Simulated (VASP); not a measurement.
# TePt (R-3m) in VASP: single point with PBEsol

Aim: the single point of TePt with PBEsol.

All numbers are computed with VASP 6.6.1; they aren't measurements. Logs are shortened: lines on timing, memory, paths and dates and some standing lists are left out, and cuts for length are marked.

## (1) The cell of the first run

Symmetry: R-3m, No. 166, trigonal system. Conventional cell: a = 3.981 Å, b = 3.981 Å, c = 20.255 Å, α = 90.00°, β = 90.00°, γ = 120.00°. Te (site symmetry 3m) has 6 Pt at 2.61 to 3.53 Å and 3 Te at 3.66 Å within 3.7 Å. Within 3.6 Å of Pt (site symmetry 3m) lie 6 Te at 2.61 to 3.53 Å and 3 Pt at 2.72 Å.

## (2) Single point, PBEsol (23.16 Å³/atom)

Contents of INCAR:

```
  PREC = Accurate
  ENCUT = 520
  EDIFF = 1E-6
  ISMEAR = 0
  SIGMA = 0.1
  LREAL = F
  LASPH = T
  NELM = 80
  ALGO = Normal
  ISIF = 2
  LWAVE = F
  LCHARG = F
  GGA = PS
  NBANDS = 24
```

Contents of KPOINTS:

```
regular mesh
0
Gamma
  12 12 12
```

Contents of POSCAR:

```
TePt
1.0
    1.9903738467      1.1491428761      6.7517473467
   -1.9903738467      1.1491428761      6.7517473467
    0.0000000000     -2.2982857523      6.7517473467
Te Pt
2 2
Direct
    0.5964650578      0.5964650578      0.5964650578
    0.4035349422      0.4035349422      0.4035349422
    0.8691837631      0.8691837631      0.8691837631
    0.1308162369      0.1308162369      0.1308162369
```

Potentials or basis: VASP PAW PBE potentials, release 64 (Te, Pt).

Launch:

```sh
cat potpaw_PBE.64/Te/POTCAR potpaw_PBE.64/Pt/POTCAR > POTCAR
mpirun -np 1 vasp_std > vasp.out
```

OUTCAR:

```text
PREC = Accurate
   ENCUT = 520
   EDIFF = 1E-6
   ISMEAR = 0
   LREAL = F
   LASPH = T
   NELM = 80
   ISIF = 2
   GGA = PS

 ion  position               nearest neighbor table
   1  0.596  0.596  0.596-   3 2.61   3 2.61   3 2.61   4 3.53   4 3.53   4 3.53   2 3.66   2 3.66
                             2 3.66
   2  0.404  0.404  0.404-   4 2.61   4 2.61   4 2.61   3 3.53   3 3.53   3 3.53   1 3.66   1 3.66
                             1 3.66
   3  0.869  0.869  0.869-   1 2.61   1 2.61   1 2.61   4 2.72   4 2.72   4 2.72   2 3.53   2 3.53
                             2 3.53
   4  0.131  0.131  0.131-   2 2.61   2 2.61   2 2.61   3 2.72   3 2.72   3 2.72   1 3.53   1 3.53
                             1 3.53

  LATTYP: Found a trigonal (rhomboedric) cell.
 ALAT       =     7.1321952885
 COS(alpha) =     0.8442411055

  Lattice vectors:

 A1 = (   1.9903738467,   1.1491428761,   6.7517473467)
 A2 = (  -1.9903738467,   1.1491428761,   6.7517473467)
 A3 = (   0.0000000000,  -2.2982857523,   6.7517473467)

Analysis of symmetry for initial positions (statically):
=====================================================================
 Subroutine PRICEL returns:
 Original cell was already a primitive cell.

 Routine SETGRP: Setting up the symmetry group for a
 trigonal (rhombohedral) supercell.

 Subroutine GETGRP returns: Found 12 space group operations
 (whereof 12 operations were pure point group operations)
 out of a pool of 12 trial point group operations.

The static configuration has the point symmetry D_3d.

Analysis of symmetry for dynamics (positions and initial velocities):
=====================================================================
 Subroutine PRICEL returns:
 Original cell was already a primitive cell.

 Routine SETGRP: Setting up the symmetry group for a
 trigonal (rhombohedral) supercell.

 Subroutine GETGRP returns: Found 12 space group operations
 (whereof 12 operations were pure point group operations)
 out of a pool of 12 trial point group operations.

The dynamic configuration has the point symmetry D_3d.

 Subroutine INISYM returns: Found 12 space group operations
 (whereof 12 operations are pure point group operations),
 and found     1 'primitive' translations

----------------------------------------------------------------------------------------

                                     Primitive cell

[... 88 lines left out ...]
   ISPIN  =      1    spin polarized calculation?
   LNONCOLLINEAR =      F non collinear calculations
   LSORBIT =      F    spin-orbit coupling
   LASPH  =      T    aspherical Exc in radial PAW
   ENCUT  =  520.0 eV  38.22 Ry    6.18 a.u.  13.26 13.26 13.26*2*pi/ulx,y,z
   NELM   =     80;   NELMIN=  2; NELMDL= -5     # of ELM steps
   EDIFF  = 0.1E-05   stopping-criterion for ELM
   LREAL  =      F    real-space projection
   EDIFFG = 0.1E-04   stopping-criterion for IOM
   NSW    =      0    number of steps for IOM
   IBRION =     -1    ionic relax: 0-MD 1-quasi-New 2-CG
   NFREE  =      0    steps in history (QN), initial steepest desc. (CG)
   ISIF   =      2    stress and relaxation
   ISYM   =      2    0-nonsym 1-usesym 2-fastsym
   POTIM  = 0.5000    time-step for ionic-motion
   TEBEG  =    0.0;   TEEND  =   0.0 temperature during run
   PSTRESS=    0.0 pullay stress
   NELECT =      32.0000    total number of electrons
   NUPDOWN=      -1.0000    fix difference up-down
   EMIN   =  10.00;   EMAX   =-10.00  energy-range for DOS
   EFERMI =   0.00;   METHOD = LEGACY
   ISMEAR =     0;   SIGMA  =   0.10  broadening in eV -4-tet -1-fermi 0-gaus
   EFERMI_NEDOS =   21; number of points for ismear=-14 and -15
   IALGO  =     38    algorithm
   IMIX   =      4    mixing-type and parameters
     AMIX     =   0.40;   BMIX     =  1.00
     AMIX_MAG =   1.60;   BMIX_MAG =  1.00
  volume/ion in A,a.u.               =      23.16       156.32
  Fermi-wavevector in a.u.,A,eV,Ry     =   1.148593  2.170526 17.949698  1.319266
  Thomas-Fermi vector in A             =   2.285267
   LORBIT       =      0    0 simple, 1 ext, 2 COOP (PROOUT), +10 PAW based schemes
   GGA     = PS    functional components
   LHFCALC =     F    Hartree Fock is set to
   AEXX    =    0.0000 exact exchange contribution
   IVDW    =     0    specifies the selected vdW correction
   LEPSILON=     F    determine dielectric tensor
   LRPA    =     F    only Hartree local field effects (RPA)
 non-spin polarized calculation
 Gauss-broadening in eV      SIGMA  =   0.10
  energy-cutoff  :      520.00
  volume of cell :       92.66
 maximum number of plane-waves:      2534
 NGX is ok and might be reduce to    54

 number of electron      31.9999998 magnetization

 Free energy of the ion-electron system (eV)
  ---------------------------------------------------
  ext. energy  EPLUGINS =         0.00000000
  ---------------------------------------------------
  free energy    TOTEN  =       -22.34862264 eV

  energy without entropy =      -22.33966841  energy(sigma->0) =      -22.34414553

 E-fermi :   7.9555     XC(G=0): -10.9117

 val. band max:        7.9547712969   @ k =   0.4167   0.1667   0.1667
 cond. band min:       7.9699043076   @ k =   0.3333   0.1667  -0.0000
 fundamental gap:      0.0151330107
 Fermi energy:         7.9555470140

 k-point     1 :       0.0000    0.0000    0.0000
  band No.  band energies     occupation
      1      -5.2343      2.00000
      2      -3.7980      2.00000
      3       1.2806      2.00000
      4       2.5171      2.00000
      5       2.5171      2.00000
      6       3.1828      2.00000
[... 637 lines left out ...]
     23      15.4687      0.00000
     24      16.9826      0.00000

 [... further k-points ...]
[... 5 lines left out ...]
  --------------------------------------------------------------------------------------
  -------------------------------------------------------------------------------------
  Total       -1.0426387     -1.0426387     -1.0149379      0.0000000      0.0000000      0.0000000
  in kB      -18.0288612    -18.0288612    -17.5498710      0.0000000      0.0000000      0.0000000
  external PRESSURE =     -17.8691978 kB  Pullay stress =       0.0000000 kB

 VOLUME and BASIS-vectors are now :
 -----------------------------------------------------------------------------
  energy-cutoff  :      520.00
  volume of cell :       92.66
      direct lattice vectors                 reciprocal lattice vectors
     1.990373847  1.149142876  6.751747347     0.251209089  0.145035635  0.049369936
    -1.990373847  1.149142876  6.751747347    -0.251209089  0.145035635  0.049369936
     0.000000000 -2.298285752  6.751747347     0.000000000 -0.290071270  0.049369936

 POSITION                                       TOTAL-FORCE (eV/Angst)
 -----------------------------------------------------------------------------------
      0.00000     -0.00000     12.08154         0.000000      0.000000     -0.005772
      0.00000     -0.00000      8.17370         0.000000     -0.000000      0.005772
      0.00000     -0.00000     17.60553         0.000000      0.000000     -0.006229
      0.00000     -0.00000      2.64971         0.000000     -0.000000      0.006229
 -----------------------------------------------------------------------------------
    total drift:                               -0.000000     -0.000000     -0.000000

  FREE ENERGIE OF THE ION-ELECTRON SYSTEM (eV)
  ---------------------------------------------------
  free  energy   TOTEN  =       -22.3486226426 eV

  energy  without entropy=      -22.3396684138  energy(sigma->0) =      -22.34414553
```

OSZICAR:

```text
N       E                     dE             d eps       ncg     rms          rms(c)
DAV:   1     0.163386511091E+03    0.16339E+03   -0.14067E+04  9072   0.118E+03
DAV:   2    -0.161117541220E+02   -0.17950E+03   -0.16569E+03 10880   0.224E+02
DAV:   3    -0.230252987098E+02   -0.69135E+01   -0.68070E+01 11160   0.441E+01
DAV:   4    -0.231160152689E+02   -0.90717E-01   -0.90691E-01 10976   0.551E+00
DAV:   5    -0.231176749962E+02   -0.16597E-02   -0.16597E-02 11416   0.701E-01    0.161E+01
DAV:   6    -0.225171535367E+02    0.60052E+00   -0.18344E+00  9776   0.108E+01    0.914E+00
DAV:   7    -0.223957686275E+02    0.12138E+00   -0.31017E-01  9504   0.522E+00    0.321E+00
DAV:   8    -0.223497018650E+02    0.46067E-01   -0.12359E-01 10320   0.287E+00    0.106E+00
DAV:   9    -0.223492074556E+02    0.49441E-03   -0.11602E-02 10688   0.635E-01    0.398E-01
DAV:  10    -0.223486639350E+02    0.54352E-03   -0.28437E-03 10456   0.346E-01    0.121E-01
DAV:  11    -0.223486245798E+02    0.39355E-04   -0.15067E-04 10528   0.659E-02    0.597E-02
DAV:  12    -0.223486242091E+02    0.37070E-06   -0.12063E-05 11120   0.227E-02    0.436E-02
DAV:  13    -0.223486229617E+02    0.12474E-05   -0.45477E-06 10152   0.163E-02    0.124E-02
DAV:  14    -0.223486226426E+02    0.31906E-06   -0.95531E-07  5568   0.577E-03
   1 F= -.22348623E+02 E0= -.22344146E+02  d E =-.895423E-02
```

stdout:

```text
POSCAR found type information on POSCAR TePt
 POSCAR found :  2 types and       4 ions
 scaLAPACK will be used
 -----------------------------------------------------------------------------
|                                                                             |
|                                                                             |
|     You enforced a specific xc type in the INCAR file but a different       |
|     I HOPE YOU KNOW WHAT YOU ARE DOING!                                     |
|                                                                             |
 -----------------------------------------------------------------------------

 LDA part: xc-table for (Slater+PW92), standard interpolation
 POSCAR, INCAR and KPOINTS ok, starting setup
 FFT: planning ... GRIDC
 FFT: planning ... GRID_SOFT
 FFT: planning ... GRID
 WAVECAR not read
 entering main loop
```

Wall time 35 min (1 thread of Intel Xeon 8259CL, shared host); peak memory 0.66 GiB.

What came out:

```
Free energy            : -22.3486 eV
Pressure               : -1.8 GPa
Largest force          : 0.006 eV/Å
Band gap on the k mesh : zero (bands 16 and 17 overlap by 2.52 eV)
```

Forces in eV/Å, atoms in the order of the input:
```
Te   0.000  0.000 -0.006
Te   0.000  0.000  0.006
Pt   0.000  0.000 -0.006
Pt   0.000  0.000  0.006
```

Caveat: the PAW data sets were made with another functional, which shifts forces and pressure a little; spin-orbit coupling is left out, which moves the levels of the heavy elements.
